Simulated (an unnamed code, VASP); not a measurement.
## Li2S in VASP and in the unnamed code

```
Li S
1.0
     0.00000    2.82761    2.82761
     2.82761    0.00000    2.82761
     2.82761    2.82761    0.00000
Li S
2 1
Direct
  0.75000 0.75000 0.75000
  0.25000 0.25000 0.25000
  0.00000 0.00000 0.00000
```

Alike in both runs: task single point; functional PBEsol; k mesh 4 × 4 × 4; occupations gaussian, width 0.02 eV; no spin polarisation.

|  | VASP | unnamed code |
| --- | --- | --- |
| version | VASP 6.6.1 | unnamed code |
| potentials or method | VASP PAW PBE potentials, release 64 (Li_sv, S) | scalar-relativistic, plane waves, PAW |
| plane-wave cutoff (eV) | 750 | 420 |
| valence electrons in the cell | 12 | 12 |

The unnamed code gave:

- gap on the k mesh at the Fermi level (eV): 3.20
- least direct gap on the mesh (eV): 4.21
- pressure (GPa): 0.1

Question: Which values does VASP return?

Answer: gap on the k mesh at the Fermi level (eV): 3.20; least direct gap on the mesh (eV): 4.21; pressure (GPa): 0.0.

VASP's potentials were made for PBE, not for PBEsol, and the unnamed code warns of the same on its side. The functional is the same, so the differences come from potentials, cutoffs and numerics.

The k mesh is coarse, so the values compare programs but aren't converged.

Run times:

- unnamed code: 0.53 s of wall time on 2 threads of an Intel Xeon at 2.3 GHz, started by `dft run input.yaml --threads 2 --pin off --max-ram 6144MiB --backend cpu --events-out ev --progress --plain --runs-dir out`.

Each time is that of a single run on a host shared with other jobs, which can slow it. A run may also have computed things that aren't shown. The unnamed code was a development build. These times show the scale of the cost.
